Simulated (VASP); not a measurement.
AlZn2SbH12O12, 28 atoms in the cell. The typed cell holds 28 atoms: a = 5.407 Å, b = 5.407 Å, c = 9.813 Å, α = 90.00°, β = 90.00°, γ = 120.00°. 

```yaml
Program: VASP 6.6.1
Task: single point
Functional: PBEsol
Potentials_or_basis: VASP PAW PBE potentials, release 64 (Al, Zn, Sb, H, O)
Cutoff: 520 eV
k_mesh: 2 × 2 × 1
Occupations: fermi-dirac, width 0.05 eV
Spin: no spin polarisation
Dipole_correction: no
Further_INCAR_settings: LREAL = Auto; ALGO = Normal; EDIFF = 1e-06; NBANDS = 78
```

Potentials or basis: VASP PAW PBE potentials, release 64 (Al, Zn, Sb, H, O).

Launch:

```bash
$ cat potpaw_PBE.64/Al/POTCAR potpaw_PBE.64/Zn/POTCAR potpaw_PBE.64/Sb/POTCAR potpaw_PBE.64/H/POTCAR potpaw_PBE.64/O/POTCAR > POTCAR
$ mpirun -np 1 vasp_std > vasp.out
```

Hardware: 1 thread of Intel(R) Xeon(R) Processor (Emerald Rapids), on a shared host.

**Question.** How long does it take, and how much memory?

**Answer.** It took 3.6 min on 1 thread of Intel(R) Xeon(R) Processor (Emerald Rapids) (shared host), peak memory 0.39 GiB. Counts: scf iterations 17, k points 4.
